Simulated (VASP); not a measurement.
# Li15AlBr16 (a cell with a defect) in VASP: single point with PBEsol

Aim: the single point of Li15AlBr16 (a cell with a defect) with PBEsol.

Everything below comes from runs of VASP 6.6.1. Logs are shortened: lines on timing, memory, paths and dates and some standing lists are left out, and cuts for length are marked.

**1. The cell of the first run**

The cell holds a defect, 64 atoms: a = 10.823 Å, b = 10.823 Å, c = 10.823 Å, α = 90.00°, β = 90.00°, γ = 90.00°.

**2. Single point, PBEsol**

INCAR

```
  ALGO = Normal
  EDIFF = 1E-6
  ENCUT = 650
  GGA = PS
  GGA_COMPAT = F
  ISIF = 2
  ISMEAR = -1
  ISYM = 0
  LASPH = T
  LCHARG = F
  LREAL = Auto
  LWAVE = F
  NBANDS = 198
  NELM = 120
  PREC = Accurate
  SIGMA = 0.05
```

KPOINTS

```
Automatic mesh
0
Gamma
  1 1 1
  0.25 0.25 0.25
```

POSCAR

```
Li15AlBr16
1.0
   10.8226280000      0.0000000000      0.0000000000
    0.0000000000     10.8226280000      0.0000000000
    0.0000000000      0.0000000000     10.8226280000
Br Li Al
32 30 2
Direct
    0.2508660000      0.0004480000      0.0007900000
    0.2533640000      0.0046680000      0.5004810000
    0.2462540000      0.5035520000      0.9998780000
    0.2094840000      0.5403110000      0.4998270000
    0.7518390000      0.9979580000      0.9998970000
    0.7600440000      0.9897160000      0.4999150000
    0.7493520000      0.4989420000      0.9990950000
    0.7451480000      0.4964190000      0.4993640000
    0.0009180000      0.2503610000      0.0007670000
    0.0050190000      0.2529370000      0.5004710000
    0.9984390000      0.7513460000      0.9998990000
    0.9901490000      0.7596760000      0.4999060000
    0.5040310000      0.2457640000      0.9998940000
    0.5406020000      0.2091980000      0.4998150000
    0.4994230000      0.7488700000      0.9990840000
    0.4968790000      0.7447790000      0.4993640000
    0.0028110000      0.0023240000      0.2492410000
    0.0022400000      0.0017640000      0.7511940000
    0.9955250000      0.5012010000      0.2469910000
    0.9950470000      0.5006790000      0.7524760000
    0.5016980000      0.9950300000      0.2469960000
    0.5011790000      0.9945850000      0.7524640000
    0.4985110000      0.4979940000      0.2354260000
    0.4963920000      0.4958990000      0.7603530000
    0.2539290000      0.2534460000      0.2396990000
    0.2517400000      0.2512660000      0.7646240000
    0.2491010000      0.7547910000      0.2472930000
    0.2486120000      0.7542600000      0.7527900000
    0.7552600000      0.2485990000      0.2473020000
    0.7546950000      0.2480960000      0.7527670000
    0.7480330000      0.7475460000      0.2486060000
    0.7474550000      0.7469590000      0.7505480000
    0.0010330000      0.0005330000      0.0001440000
    0.0025840000      0.0022040000      0.5001520000
    0.9968380000      0.5012430000      0.9997220000
    0.9813120000      0.5069010000      0.4995800000
    0.5017290000      0.9963600000      0.9997230000
    0.5073090000      0.9809720000      0.4995720000
    0.4984860000      0.4979880000      0.9982390000
    0.2517960000      0.2513090000      0.0018050000
    0.2485470000      0.7529630000      0.0000720000
    0.2429520000      0.7684690000      0.5002170000
    0.7534270000      0.2480700000      0.0000550000
    0.7688150000      0.2424520000      0.5001930000
    0.7492410000      0.7487730000      0.9996330000
    0.7476430000      0.7471540000      0.4996120000
    0.2514600000      0.0016280000      0.2475080000
    0.2508810000      0.0009820000      0.7536110000
    0.2414510000      0.5094180000      0.2458280000
    0.2404330000      0.5083200000      0.7537250000
    0.7527600000      0.9974910000      0.2503930000
    0.7522980000      0.9970480000      0.7494360000
    0.7488450000      0.4989080000      0.2462880000
    0.7481930000      0.4983240000      0.7523820000
    0.0020880000      0.2509470000      0.2474860000
    0.0014070000      0.2503690000      0.7535980000
    0.9979780000      0.7522680000      0.2503960000
    0.9975250000      0.7518030000      0.7494240000
    0.5098980000      0.2409350000      0.2458040000
    0.5087450000      0.2399400000      0.7537680000
    0.4994090000      0.7483440000      0.2462600000
    0.4988210000      0.7477320000      0.7523870000
    0.4694370000      0.4691400000      0.4977730000
    0.2806300000      0.2803010000      0.5023550000
```

Potentials or basis: VASP PAW PBE potentials, release 64 (Br, Li_sv, Al).

Started as:

```bash
> cat potpaw_PBE.64/Br/POTCAR potpaw_PBE.64/Li_sv/POTCAR potpaw_PBE.64/Al/POTCAR > POTCAR
> mpirun -np 1 vasp_std > vasp.out
```

OUTCAR:

```text
EDIFF = 1E-6
   ENCUT = 650
   GGA = PS
   ISIF = 2
   ISMEAR = -1
   ISYM = 0
   LASPH = T
   LREAL = Auto
   NELM = 120
   PREC = Accurate

 ion  position               nearest neighbor table
   1  0.251  0.000  0.001-  47 2.67  48 2.68  41 2.68
   2  0.253  0.005  0.500-  42 2.56  64 3.00
   3  0.246  0.504  1.000-  49 2.66  50 2.67
   4  0.209  0.540  0.500-  42 2.50  36 2.50  63 2.92  64 2.92
   5  0.752  0.998  1.000-  45 2.70  33 2.70
   6  0.760  0.990  0.500-  34 2.63  46 2.63
   7  0.749  0.499  0.999-  54 2.67  53 2.68  35 2.68
   8  0.745  0.496  0.499-  36 2.56  63 3.00
   9  0.001  0.250  0.001-  55 2.67  56 2.68  43 2.68
  10  0.005  0.253  0.500-  44 2.56  64 3.00
  11  0.998  0.751  1.000-  33 2.70  45 2.70
  12  0.990  0.760  0.500-  46 2.63  34 2.63
  13  0.504  0.246  1.000-  59 2.66  60 2.66
  14  0.541  0.209  0.500-  44 2.50  38 2.50  63 2.92  64 2.92
  15  0.499  0.749  0.999-  62 2.67  61 2.68  37 2.68
  16  0.497  0.745  0.499-  38 2.56  63 3.00
  17  0.003  0.002  0.249-  55 2.69  47 2.69  33 2.70
  18  0.002  0.002  0.751-  56 2.69  48 2.69  33 2.69
  19  0.996  0.501  0.247-  49 2.66  53 2.67  35 2.68
  20  0.995  0.501  0.752-  50 2.66  54 2.67  35 2.68
  21  0.502  0.995  0.247-  59 2.66  61 2.67  37 2.68
  22  0.501  0.995  0.752-  60 2.66  62 2.67  37 2.68
  23  0.499  0.498  0.235-  39 2.57  63 2.87
  24  0.496  0.496  0.760-  39 2.57  63 2.87
  25  0.254  0.253  0.240-  40 2.57  64 2.87
  26  0.252  0.251  0.765-  40 2.57  64 2.87
  27  0.249  0.755  0.247-  49 2.66  47 2.67  41 2.68
  28  0.249  0.754  0.753-  50 2.66  48 2.67  41 2.68
  29  0.755  0.249  0.247-  59 2.66  55 2.67  43 2.68
  30  0.755  0.248  0.753-  60 2.66  56 2.67  43 2.68
[... 8 lines left out ...]
  39  0.498  0.498  0.998-  23 2.57  24 2.57
  40  0.252  0.251  0.002-  26 2.57  25 2.57
  41  0.249  0.753  0.000-  27 2.68  28 2.68   1 2.68
  42  0.243  0.768  0.500-   4 2.50   2 2.56
  43  0.753  0.248  0.000-  29 2.68  30 2.68   9 2.68
  44  0.769  0.242  0.500-  14 2.50  10 2.56
  45  0.749  0.749  1.000-  31 2.69  32 2.70   5 2.70  11 2.70
  46  0.748  0.747  0.500-  12 2.63   6 2.63
  47  0.251  0.002  0.248-   1 2.67  27 2.67  17 2.69
  48  0.251  0.001  0.754-  28 2.67   1 2.68  18 2.69
  49  0.241  0.509  0.246-  27 2.66  19 2.66   3 2.66
  50  0.240  0.508  0.754-  20 2.66  28 2.66   3 2.67
  51  0.753  0.997  0.250-
  52  0.752  0.997  0.749-
  53  0.749  0.499  0.246-  19 2.67   7 2.68  31 2.69
  54  0.748  0.498  0.752-   7 2.67  20 2.67  32 2.69
  55  0.002  0.251  0.247-   9 2.67  29 2.67  17 2.69
  56  0.001  0.250  0.754-  30 2.67   9 2.68  18 2.69
  57  0.998  0.752  0.250-
  58  0.998  0.752  0.749-
  59  0.510  0.241  0.246-  29 2.66  13 2.66  21 2.66
  60  0.509  0.240  0.754-  22 2.66  30 2.66  13 2.66
  61  0.499  0.748  0.246-  21 2.67  15 2.68  31 2.69
  62  0.499  0.748  0.752-  15 2.67  22 2.67  32 2.69
  63  0.469  0.469  0.498-  24 2.87  23 2.87  64 2.89  14 2.92   4 2.92  16 3.00   8 3.00
  64  0.281  0.280  0.502-  25 2.87  26 2.87  63 2.89  14 2.92   4 2.92  10 3.00   2 3.00

IMPORTANT INFORMATION: All symmetrisations will be switched off!
NOSYMM: (Re-)initialisation of all symmetry stuff for point group C_1.

----------------------------------------------------------------------------------------

                                     Primitive cell

  volume of cell :    1267.6466

  direct lattice vectors                    reciprocal lattice vectors
    10.822628000  0.000000000  0.000000000     0.092399000  0.000000000  0.000000000
     0.000000000 10.822628000  0.000000000     0.000000000  0.092399000  0.000000000
     0.000000000  0.000000000 10.822628000     0.000000000  0.000000000  0.092399000

  length of vectors
    10.822628000 10.822628000 10.822628000     0.092399000  0.092399000  0.092399000

  position of ions in fractional coordinates (direct lattice)
     0.250866000  0.000448000  0.000790000
     0.253364000  0.004668000  0.500481000
     0.246254000  0.503552000  0.999878000
     0.209484000  0.540311000  0.499827000
     0.751839000  0.997958000  0.999897000
     0.760044000  0.989716000  0.499915000
[... 56 lines left out ...]
     0.469437000  0.469140000  0.497773000
     0.280630000  0.280301000  0.502355000

  ion indices of the primitive-cell ions
   primitive index   ion index
                 1           1
                 2           2
                 3           3
                 4           4
                 5           5
                 6           6
[... 56 lines left out ...]
                63          63
                64          64

----------------------------------------------------------------------------------------

 KPOINTS: Automatic mesh

Automatic generation of k-mesh.
 Grid dimensions read from file:
 generate k-points for:    1    1    1

 Generating k-lattice:

  Cartesian coordinates                     Fractional coordinates (reciprocal lattice)
     0.092399000  0.000000000  0.000000000     1.000000000  0.000000000  0.000000000
     0.000000000  0.092399000  0.000000000     0.000000000  1.000000000  0.000000000
     0.000000000  0.000000000  0.092399000     0.000000000  0.000000000  1.000000000

  Length of vectors
     0.092399000  0.092399000  0.092399000

  Shift w.r.t. Gamma in fractional coordinates (k-lattice)
     0.250000000  0.250000000  0.250000000

 Subroutine IBZKPT returns following result:
 ===========================================

 Found      4 irreducible k-points:

 Following reciprocal coordinates:
            Coordinates               Weight
  0.250000  0.250000  0.250000      2.000000
 -0.250000  0.250000  0.250000      2.000000
 -0.250000 -0.250000  0.250000      2.000000
  0.250000 -0.250000  0.250000      2.000000
   k-points           NKPTS =      4   k-points in BZ     NKDIM =      4   number of bands    NBANDS=    198
   number of dos      NEDOS =    301   number of ions     NIONS =     64
   total plane-waves  NPLWV = 729000
   dimension x,y,z NGX =    90 NGY =   90 NGZ =   90
   dimension x,y,z NGXF=   180 NGYF=  180 NGZF=  180
   ions per type =              32  30   2
   NGX,Y,Z   is equivalent  to a cutoff of  13.82, 13.82, 13.82 a.u.
   NGXF,Y,Z  is equivalent  to a cutoff of  27.65, 27.65, 27.65 a.u.
 SYSTEM =  unknown system
   PREC   = accura    normal or accurate (medium, high low for compatibility)
   ISTART =      0    job   : 0-new  1-cont  2-samecut
   ICHARG =      2    charge: 1-file 2-atom 10-const
   ISPIN  =      1    spin polarized calculation?
   LNONCOLLINEAR =      F non collinear calculations
   LSORBIT =      F    spin-orbit coupling
   LASPH  =      T    aspherical Exc in radial PAW
   ENCUT  =  650.0 eV  47.77 Ry    6.91 a.u.  22.50 22.50 22.50*2*pi/ulx,y,z
   NELM   =    120;   NELMIN=  2; NELMDL= -5     # of ELM steps
   EDIFF  = 0.1E-05   stopping-criterion for ELM
   LREAL  =      T    real-space projection
   EDIFFG = 0.1E-04   stopping-criterion for IOM
   NSW    =      0    number of steps for IOM
   IBRION =     -1    ionic relax: 0-MD 1-quasi-New 2-CG
   NFREE  =      0    steps in history (QN), initial steepest desc. (CG)
   ISIF   =      2    stress and relaxation
   ISYM   =      0    0-nonsym 1-usesym 2-fastsym
   POTIM  = 0.5000    time-step for ionic-motion
   TEBEG  =    0.0;   TEEND  =   0.0 temperature during run
   PSTRESS=    0.0 pullay stress
   NELECT =     320.0000    total number of electrons
   NUPDOWN=      -1.0000    fix difference up-down
   EMIN   =  10.00;   EMAX   =-10.00  energy-range for DOS
   EFERMI =   0.00;   METHOD = LEGACY
   ISMEAR =    -1;   SIGMA  =   0.05  broadening in eV -4-tet -1-fermi 0-gaus
   EFERMI_NEDOS =   21; number of points for ismear=-14 and -15
   IALGO  =     38    algorithm
   IMIX   =      4    mixing-type and parameters
     AMIX     =   0.40;   BMIX     =  1.00
     AMIX_MAG =   1.60;   BMIX_MAG =  1.00
  volume/ion in A,a.u.               =      19.81       133.66
  Fermi-wavevector in a.u.,A,eV,Ry     =   1.034647  1.955199 14.564953  1.070494
  Thomas-Fermi vector in A             =   2.168952
   LORBIT       =      0    0 simple, 1 ext, 2 COOP (PROOUT), +10 PAW based schemes
   GGA     = PS    functional components
   LHFCALC =     F    Hartree Fock is set to
   AEXX    =    0.0000 exact exchange contribution
   IVDW    =     0    specifies the selected vdW correction
   LEPSILON=     F    determine dielectric tensor
   LRPA    =     F    only Hartree local field effects (RPA)
 non-spin polarized calculation
  energy-cutoff  :      650.00
  volume of cell :     1267.65
 maximum number of plane-waves:     47708
 NGX is ok and might be reduce to    90
   NGX = 45   NGY = 45   NGZ = 45

 number of electron     320.0000056 magnetization

 Free energy of the ion-electron system (eV)
  ---------------------------------------------------
  ext. energy  EPLUGINS =         0.00000000
  ---------------------------------------------------
  free energy    TOTEN  =      -219.32976405 eV

  energy without entropy =     -219.32976405  energy(sigma->0) =     -219.32976405

 E-fermi :   4.1340     XC(G=0):  -8.8814

 val. band max:        3.0952979130   @ k =  -0.2500   0.2500   0.2500
 cond. band min:       5.1776779496   @ k =   0.2500  -0.2500   0.2500
 fundamental gap:      2.0823800366
 Fermi energy:         4.1340191162

 k-point     1 :       0.2500    0.2500    0.2500
  band No.  band energies     occupation
      1     -42.9605      2.00000
      2     -42.9599      2.00000
      3     -42.9585      2.00000
      4     -42.9579      2.00000
      5     -42.8502      2.00000
      6     -42.8502      2.00000
[... 689 lines left out ...]
    171       7.1850      0.00000
    172       7.2536      0.00000
 [bands above 172 left out]

------------------------ aborting loop because EDIFF is reached ----------------------------------------

  FORCE on cell =-STRESS in cart. coord.  units (eV):
  Direction    XX          YY          ZZ          XY          YZ          ZX
  --------------------------------------------------------------------------------------
  -------------------------------------------------------------------------------------
  Total        7.7572253      7.7488405      7.2812065     -4.2026695     -0.1400035     -0.1402043
  in kB        9.8043497      9.7937522      9.2027100     -5.3117500     -0.1769503     -0.1772041
  external PRESSURE =       9.6002706 kB  Pullay stress =       0.0000000 kB

 VOLUME and BASIS-vectors are now :
 -----------------------------------------------------------------------------
  energy-cutoff  :      650.00
  volume of cell :     1267.65
      direct lattice vectors                 reciprocal lattice vectors
    10.822628000  0.000000000  0.000000000     0.092399000  0.000000000  0.000000000
     0.000000000 10.822628000  0.000000000     0.000000000  0.092399000  0.000000000
     0.000000000  0.000000000 10.822628000     0.000000000  0.000000000  0.092399000

 POSITION                                       TOTAL-FORCE (eV/Angst)
 -----------------------------------------------------------------------------------
      2.71503      0.00485      0.00855         0.002038      0.002129     -0.001115
      2.74206      0.05052      5.41652         0.006719     -0.010066     -0.004224
      2.66512      5.44976     10.82131         0.000071     -0.001412      0.001005
      2.26717      5.84758      5.40944         0.012773     -0.012298      0.000177
      8.13687     10.80053     10.82151         0.001637     -0.001079      0.000032
      8.22567     10.71133      5.41039         0.002688     -0.003716     -0.000128
[... 56 lines left out ...]
      5.08054      5.07733      5.38721         0.032165      0.025235      0.009691
      3.03715      3.03359      5.43680        -0.021767     -0.024914     -0.018708
 -----------------------------------------------------------------------------------
    total drift:                                0.022322      0.010778     -0.002700

  FREE ENERGIE OF THE ION-ELECTRON SYSTEM (eV)
  ---------------------------------------------------
  free  energy   TOTEN  =      -219.3297640493 eV

  energy  without entropy=     -219.3297640461  energy(sigma->0) =     -219.32976405
```

It took 1.7 h on 1 thread of Intel Xeon 8259CL, shared host; peak memory 1.8 GiB.

What came out:

```
Free energy            : -219.3298 eV
Pressure               : 1.0 GPa
Largest force          : 0.042 eV/Å
Band gap on the k mesh : 2.08 eV
```

Forces on the atoms (eV/Å):
```
Br   0.002  0.002 -0.001
Br   0.007 -0.010 -0.004
Br   0.000 -0.001  0.001
Br   0.013 -0.012  0.000
Br   0.002 -0.001  0.000
Br   0.003 -0.004  0.000
Br  -0.003 -0.002  0.001
Br   0.008 -0.007  0.005
Br   0.002  0.002  0.000
Br  -0.009  0.006 -0.004
Br  -0.001  0.002 -0.001
Br  -0.007  0.004  0.000
Br  -0.001 -0.001  0.000
Br  -0.010  0.010  0.000
Br  -0.002 -0.004  0.001
Br  -0.006  0.008  0.005
Br   0.002  0.001  0.002
Br   0.000 -0.002 -0.001
Br   0.000  0.001  0.002
Br   0.004  0.004  0.000
Br  -0.001  0.000  0.003
Br   0.003  0.004 -0.001
Br  -0.010 -0.008  0.015
Br   0.003  0.003  0.011
Br  -0.006 -0.007 -0.012
Br   0.007  0.007 -0.018
Br  -0.003 -0.006  0.000
Br   0.000  0.000 -0.002
Br  -0.004 -0.004 -0.001
Br   0.001  0.000  0.000
Br   0.003  0.003  0.002
Br   0.003  0.002 -0.002
Li   0.003  0.002  0.001
Li   0.003  0.003  0.001
Li  -0.003  0.002 -0.001
Li  -0.017 -0.005  0.002
Li   0.000  0.000  0.000
Li  -0.006 -0.014  0.002
Li  -0.001 -0.002 -0.001
Li   0.001  0.002 -0.001
Li  -0.003  0.001  0.001
Li   0.004  0.016 -0.002
Li   0.002 -0.001  0.000
Li   0.014  0.007  0.000
Li  -0.002 -0.001  0.001
Li  -0.004 -0.003  0.000
Li   0.002 -0.004  0.007
Li   0.001 -0.002 -0.007
Li   0.000 -0.003 -0.002
Li   0.004  0.002  0.006
Li   0.001 -0.001  0.000
Li   0.002 -0.001  0.000
Li  -0.001  0.001  0.006
Li  -0.001  0.002 -0.007
Li  -0.003  0.001  0.008
Li  -0.003  0.001 -0.007
Li  -0.001  0.002  0.001
Li   0.000  0.002 -0.001
Li  -0.004  0.000 -0.001
Li   0.002  0.004  0.006
Li   0.001 -0.001  0.007
Li   0.001  0.001 -0.007
Al   0.032  0.025  0.010
Al  -0.022 -0.025 -0.019
```

Caveat: the PAW data sets were made with another functional, which shifts forces and pressure a little.
